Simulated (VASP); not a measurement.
# Ti3Al (P-6m2) in VASP: further runs

Runs on Ti3Al. Level: PBEsol. Tasks: single point.

Everything below comes from runs of VASP 6.6.1. Logs are shortened: lines on timing, memory, paths and dates and some standing lists are left out, and cuts for length are marked.

## (1) The cell of the first run

Symmetry: P-6m2, No. 187, hexagonal system. Conventional cell: a = 2.932 Å, b = 2.932 Å, c = 8.197 Å, α = 90.00°, β = 90.00°, γ = 120.00°. Ti (site symmetry -6m2) has 12 Ti at 2.65 to 2.93 Å within 3.5 Å. Within 3.5 Å of Ti (site symmetry 3m) lie 9 Ti at 2.65 to 2.93 Å and 3 Al at 2.67 Å. Within 3.5 Å of Al (site symmetry -6m2) lie 6 Ti at 2.67 Å and 6 Al at 2.93 Å.

## (2) Single point, PBEsol (15.26 Å³/atom)

Input file INCAR:

```
SYSTEM = Ti3Al
PREC = Accurate ; ENCUT = 550
EDIFF = 1E-6 ; ISMEAR = 0
SIGMA = 0.15 ; LREAL = .False.
LASPH = .True. ; NELM = 300
ALGO = All ; ISIF = 2
LWAVE = .False. ; LCHARG = .False.
GGA = PS ; NBANDS = 28
GGA_COMPAT = .False. ; ISEARCH = 1
KPAR = 4
```

Input file KPOINTS:

```
Automatic mesh
0
Gamma
  18 18 6
  0 0 0
```

Input file POSCAR:

```
Ti3Al
1.0
    2.9322981894      0.0000000000      0.0000000000
   -1.4661490947      2.5394447235      0.0000000000
    0.0000000000      0.0000000000      8.1972395886
Ti Al
3 1
Direct
    0.6666666667      0.3333333333      0.0000000000
    0.3333333333      0.6666666667      0.7511732072
    0.3333333333      0.6666666667      0.2488267928
    0.6666666667      0.3333333333      0.5000000000
```

Potentials or basis: VASP PAW PBE potentials, release 64 (Ti_sv, Al).

Command:

```bash
> cat potpaw_PBE.64/Ti_sv/POTCAR potpaw_PBE.64/Al/POTCAR > POTCAR
> mpirun -np 4 vasp_std > vasp.out
```

OUTCAR:

```text
SYSTEM = Ti3Al
   PREC = Accurate
   ENCUT = 550
   EDIFF = 1E-6
   ISMEAR = 0
   LREAL = .False.
   LASPH = .True.
   NELM = 300
   ISIF = 2
   GGA = PS

 ion  position               nearest neighbor table
   1  0.667  0.333  0.000-   2 2.65   3 2.65   2 2.65   3 2.65   2 2.65   3 2.65
   2  0.333  0.667  0.751-   1 2.65   1 2.65   1 2.65   4 2.67   4 2.67   4 2.67
   3  0.333  0.667  0.249-   1 2.65   1 2.65   1 2.65   4 2.67   4 2.67   4 2.67
   4  0.667  0.333  0.500-   2 2.67   3 2.67   2 2.67   3 2.67   2 2.67   3 2.67

  LATTYP: Found a hexagonal cell.
 ALAT       =     2.9322981894
 C/A-ratio  =     2.7955000000

  Lattice vectors:

 A1 = (   2.9322981894,   0.0000000000,   0.0000000000)
 A2 = (  -1.4661490947,   2.5394447235,   0.0000000000)
 A3 = (   0.0000000000,   0.0000000000,   8.1972395886)

Analysis of symmetry for initial positions (statically):
=====================================================================
 Subroutine PRICEL returns:
 Original cell was already a primitive cell.

 Routine SETGRP: Setting up the symmetry group for a
 hexagonal supercell.

 Subroutine GETGRP returns: Found 12 space group operations
 (whereof 12 operations were pure point group operations)
 out of a pool of 24 trial point group operations.

The static configuration has the point symmetry D_3h.

Analysis of symmetry for dynamics (positions and initial velocities):
=====================================================================
 Subroutine PRICEL returns:
 Original cell was already a primitive cell.

 Routine SETGRP: Setting up the symmetry group for a
 hexagonal supercell.

 Subroutine GETGRP returns: Found 12 space group operations
 (whereof 12 operations were pure point group operations)
 out of a pool of 24 trial point group operations.

The dynamic configuration has the point symmetry D_3h.

 Subroutine INISYM returns: Found 12 space group operations
 (whereof 12 operations are pure point group operations),
 and found     1 'primitive' translations

----------------------------------------------------------------------------------------

                                     Primitive cell

  volume of cell :      61.0400

  direct lattice vectors                    reciprocal lattice vectors
     2.932298189  0.000000000  0.000000000     0.341029437  0.196893437  0.000000000
    -1.466149095  2.539444723  0.000000000     0.000000000  0.393786874  0.000000000
     0.000000000  0.000000000  8.197239589     0.000000000  0.000000000  0.121992286

  length of vectors
     2.932298189  2.932298189  8.197239589     0.393786874  0.393786874  0.121992286

  position of ions in fractional coordinates (direct lattice)
     0.666666667  0.333333333  0.000000000
     0.333333333  0.666666667  0.751173207
     0.333333333  0.666666667  0.248826793
     0.666666667  0.333333333  0.500000000

  ion indices of the primitive-cell ions
   primitive index   ion index
                 1           1
                 2           2
                 3           3
                 4           4

----------------------------------------------------------------------------------------

 KPOINTS: Automatic mesh

Automatic generation of k-mesh.
 Grid dimensions read from file:
 generate k-points for:   18   18    6

 Generating k-lattice:

  Cartesian coordinates                     Fractional coordinates (reciprocal lattice)
     0.018946080  0.010938524  0.000000000     0.055555556 -0.000000000  0.000000000
     0.000000000  0.021877049  0.000000000     0.000000000  0.055555556  0.000000000
     0.000000000  0.000000000  0.020332048     0.000000000  0.000000000  0.166666667

  Length of vectors
     0.021877049  0.021877049  0.020332048

  Shift w.r.t. Gamma in fractional coordinates (k-lattice)
     0.000000000  0.000000000  0.000000000

 Subroutine IBZKPT returns following result:
 ===========================================

 Found    148 irreducible k-points:

 Following reciprocal coordinates:
            Coordinates               Weight
  0.000000  0.000000  0.000000      1.000000
  0.055556  0.000000  0.000000      6.000000
  0.111111  0.000000  0.000000      6.000000
  0.166667 -0.000000  0.000000      6.000000
  0.222222  0.000000  0.000000      6.000000
  0.277778  0.000000  0.000000      6.000000
[... 16 lines left out ...]
  0.333333  0.111111  0.000000     12.000000
  0.388889  0.111111  0.000000     12.000000
 [... further k-points ...]
   k-points           NKPTS =    148   k-points in BZ     NKDIM =    148   number of bands    NBANDS=     28
   number of dos      NEDOS =    301   number of ions     NIONS =      4
   total plane-waves  NPLWV =  36864
   dimension x,y,z NGX =    24 NGY =   24 NGZ =   64
   dimension x,y,z NGXF=    48 NGYF=   48 NGZF=  128
   ions per type =               3   1
   NGX,Y,Z   is equivalent  to a cutoff of  13.61, 13.61, 12.98 a.u.
   NGXF,Y,Z  is equivalent  to a cutoff of  27.21, 27.21, 25.96 a.u.
 SYSTEM =  Ti3Al
   PREC   = accura    normal or accurate (medium, high low for compatibility)
   ISTART =      0    job   : 0-new  1-cont  2-samecut
   ICHARG =      2    charge: 1-file 2-atom 10-const
   ISPIN  =      1    spin polarized calculation?
   LNONCOLLINEAR =      F non collinear calculations
   LSORBIT =      F    spin-orbit coupling
   LASPH  =      T    aspherical Exc in radial PAW
   ENCUT  =  550.0 eV  40.42 Ry    6.36 a.u.   5.61  5.61 15.67*2*pi/ulx,y,z
   NELM   =    300;   NELMIN=  2; NELMDL= -5     # of ELM steps
   EDIFF  = 0.1E-05   stopping-criterion for ELM
   LREAL  =      F    real-space projection
   EDIFFG = 0.1E-04   stopping-criterion for IOM
   NSW    =      0    number of steps for IOM
   IBRION =     -1    ionic relax: 0-MD 1-quasi-New 2-CG
   NFREE  =      0    steps in history (QN), initial steepest desc. (CG)
   ISIF   =      2    stress and relaxation
   ISYM   =      2    0-nonsym 1-usesym 2-fastsym
   POTIM  = 0.5000    time-step for ionic-motion
   TEBEG  =    0.0;   TEEND  =   0.0 temperature during run
   PSTRESS=    0.0 pullay stress
   NELECT =      39.0000    total number of electrons
   NUPDOWN=      -1.0000    fix difference up-down
   EMIN   =  10.00;   EMAX   =-10.00  energy-range for DOS
   EFERMI =   0.00;   METHOD = LEGACY
   ISMEAR =     0;   SIGMA  =   0.15  broadening in eV -4-tet -1-fermi 0-gaus
   EFERMI_NEDOS =   21; number of points for ismear=-14 and -15
   IALGO  =     58    algorithm
   IMIX   =      4    mixing-type and parameters
     AMIX     =   0.40;   BMIX     =  1.00
     AMIX_MAG =   1.60;   BMIX_MAG =  1.00
  volume/ion in A,a.u.               =      15.26       102.98
  Fermi-wavevector in a.u.,A,eV,Ry     =   1.410019  2.664549 27.050458  1.988153
  Thomas-Fermi vector in A             =   2.532015
   LORBIT       =      0    0 simple, 1 ext, 2 COOP (PROOUT), +10 PAW based schemes
   GGA     = PS    functional components
   LHFCALC =     F    Hartree Fock is set to
   AEXX    =    0.0000 exact exchange contribution
   IVDW    =     0    specifies the selected vdW correction
   LEPSILON=     F    determine dielectric tensor
   LRPA    =     F    only Hartree local field effects (RPA)
 non-spin polarized calculation
 Gauss-broadening in eV      SIGMA  =   0.15
  energy-cutoff  :      550.00
  volume of cell :       61.04
 maximum number of plane-waves:      1819
 NGX is ok and might be reduce to    24

 number of electron      38.9999999 magnetization

 Free energy of the ion-electron system (eV)
  ---------------------------------------------------
  ext. energy  EPLUGINS =         0.00000000
  ---------------------------------------------------
  free energy    TOTEN  =       -29.08741360 eV

  energy without entropy =      -29.04838812  energy(sigma->0) =      -29.06790086

 E-fermi :   9.0402     XC(G=0): -11.8358

 val. band max:        9.0380387466   @ k =   0.2778   0.2222   0.1667
 cond. band min:       9.0400775716   @ k =   0.1111   0.0556   0.1667
 fundamental gap:      0.0020388250
 Fermi energy:         9.0401786511

 k-point     1 :       0.0000    0.0000    0.0000
  band No.  band energies     occupation
      1     -47.2559      2.00000
      2     -47.1087      2.00000
      3     -47.0019      2.00000
      4     -24.0643      2.00000
      5     -23.5998      2.00000
      6     -23.2981      2.00000
[... 20 lines left out ...]
     27      11.0836      0.00000
     28      12.0884      0.00000

 k-point     2 :       0.0556    0.0000    0.0000
  band No.  band energies     occupation
      1     -47.2519      2.00000
      2     -47.1064      2.00000
      3     -47.0013      2.00000
      4     -24.0578      2.00000
      5     -23.6066      2.00000
      6     -23.3060      2.00000
[... 20 lines left out ...]
     27      11.1435      0.00000
     28      12.0846      0.00000

 k-point     3 :       0.1111    0.0000    0.0000
  band No.  band energies     occupation
      1     -47.2404      2.00000
      2     -47.0997      2.00000
      3     -46.9996      2.00000
      4     -24.0392      2.00000
      5     -23.6284      2.00000
      6     -23.3284      2.00000
[... 20 lines left out ...]
     27      11.1704      0.00000
     28      12.0547      0.00000

 k-point     4 :       0.1667   -0.0000    0.0000
  band No.  band energies     occupation
      1     -47.2224      2.00000
      2     -47.0895      2.00000
      3     -46.9975      2.00000
      4     -24.0112      2.00000
      5     -23.6677      2.00000
      6     -23.3638      2.00000
[... 578 lines left out ...]
     27      12.1605      0.00000
     28      12.5077      0.00000

 k-point    23 :       0.3333    0.1111    0.0000
  band No.  band energies     occupation
      1     -47.1161      2.00000
      2     -47.0378      2.00000
      3     -47.0016      2.00000
      4     -23.9202      2.00000
      5     -23.9029      2.00000
      6     -23.6196      2.00000
[... 20 lines left out ...]
     27      12.3533      0.00000
     28      12.7655      0.00000

 k-point    24 :       0.3889    0.1111    0.0000
  band No.  band energies     occupation
      1     -47.0987      2.00000
      2     -47.0315      2.00000
      3     -47.0064      2.00000
      4     -23.9363      2.00000
      5     -23.9255      2.00000
      6     -23.6473      2.00000
[... 20 lines left out ...]
     27      12.5363      0.00000
     28      13.0277      0.00000

 [... further k-points ...]

------------------------ aborting loop because EDIFF is reached ----------------------------------------

  FORCE on cell =-STRESS in cart. coord.  units (eV):
  Direction    XX          YY          ZZ          XY          YZ          ZX
  --------------------------------------------------------------------------------------
  -------------------------------------------------------------------------------------
  Total        2.2056912      2.2056912     10.3349197      0.0000000      0.0000000     -0.0000000
  in kB       57.8949626     57.8949626    271.2708736      0.0000000      0.0000000     -0.0000000
  external PRESSURE =     129.0202663 kB  Pullay stress =       0.0000000 kB

 VOLUME and BASIS-vectors are now :
 -----------------------------------------------------------------------------
  energy-cutoff  :      550.00
  volume of cell :       61.04
      direct lattice vectors                 reciprocal lattice vectors
     2.932298189  0.000000000  0.000000000     0.341029437  0.196893437  0.000000000
    -1.466149095  2.539444723  0.000000000     0.000000000  0.393786874  0.000000000
     0.000000000  0.000000000  8.197239589     0.000000000  0.000000000  0.121992286

 POSITION                                       TOTAL-FORCE (eV/Angst)
 -----------------------------------------------------------------------------------
      1.46615      0.84648      0.00000         0.000000      0.000000      0.000000
     -0.00000      1.69296      6.15755        -0.000000      0.000000      0.083572
     -0.00000      1.69296      2.03969        -0.000000      0.000000     -0.083572
      1.46615      0.84648      4.09862        -0.000000     -0.000000      0.000000
 -----------------------------------------------------------------------------------
    total drift:                                0.000000     -0.000000      0.000000

  FREE ENERGIE OF THE ION-ELECTRON SYSTEM (eV)
  ---------------------------------------------------
  free  energy   TOTEN  =       -29.0874135975 eV

  energy  without entropy=      -29.0483839885  energy(sigma->0) =      -29.06789879
```

Run time: 68 s. Hardware: 4 MPI ranks of Intel Xeon Platinum 8488C (Sapphire Rapids), shared host; peak memory 0.58 GiB.

What came out:

```yaml
Free_energy: -29.0874 eV
Pressure: 12.9 GPa
Largest_force: 0.084 eV/Å
Band_gap_on_the_k_mesh: zero (an odd number of electrons rules out a gap without spin polarisation)
```

Forces in eV/Å, atoms in the order of the input:
```
Ti   0.000  0.000  0.000
Ti   0.000  0.000  0.084
Ti   0.000  0.000 -0.084
Al   0.000  0.000  0.000
```

Stress tensor (GPa, compression positive):
```
 5.79  0.00  0.00
 0.00  5.79  0.00
 0.00  0.00 27.13
```

Caveat: the stress differs along the axes, from 6 to 27 GPa; the PAW data sets were made with another functional, which shifts forces and pressure a little.

[end of part 1 of 2]
